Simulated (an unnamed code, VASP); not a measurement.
InP in VASP and in the unnamed code

File INCAR:

```
SYSTEM = InP
PREC = Accurate
ENCUT = 500
EDIFF = 1E-6
ISMEAR = 1
SIGMA = 0.1
LREAL = .FALSE.
LASPH = .TRUE.
NELM = 120
ALGO = Normal
ISIF = 2
LWAVE = .FALSE.
LCHARG = .FALSE.
GGA = PE
NBANDS = 16
GGA_COMPAT = .FALSE.
```

File KPOINTS:

```
regular mesh
0
G
  3 3 3
  0 0 0
```

The input POSCAR:

```
InP
1.0
    0.0000000000      2.9305000000      2.9305000000
    2.9305000000      0.0000000000      2.9305000000
    2.9305000000      2.9305000000      0.0000000000
In P
1 1
Direct
    0.0014048033      0.0007334700     -0.0026688736
    0.2447924305      0.2472810405      0.2598934183
```

Input for the unnamed code:

```yaml
crystal:
  lattice:
    - [0.0, 2.9305, 2.9305]
    - [2.9305, 0.0, 2.9305]
    - [2.9305, 2.9305, 0.0]
  atoms:
    - { symbol: In, position: [0.001404803255794118, 0.0007334699548196946, -0.002668873557363736] }
    - { symbol: P, position: [0.24479243053515035, 0.24728104045134888, 0.2598934183345099] }
basis:
  ecutwfc: 550.0
kpoints:
  mp_grid:
    grid: [3, 3, 3]
hamiltonian:
  xc: pbe
  pseudopotentials:
    kind: paw
scf:
  occupations:
    method: methfessel_paxton
output:
  forces: true
```

Alike in both runs: task single point; functional PBE; k mesh 3 × 3 × 3; no spin polarisation.

```csv
,VASP,unnamed code
version,VASP 6.6.1,unnamed code
potentials or method,"VASP PAW PBE potentials, release 64 (In_d, P), cutoff 500 eV","plane waves, PAW"
occupations,"methfessel-paxton of order 1, width 0.1 eV",methfessel-paxton of order 1
valence electrons in the cell,18,18
```

The unnamed code gave:

* rms of the force components (eV/Å): 0.228

Problem. Which values does VASP return?

Solution. rms of the force components (eV/Å): 0.225.

Atom by atom the forces differ by 0.004 eV/Å (rms over components).

The k mesh is coarse, so the values compare programs but aren't converged.
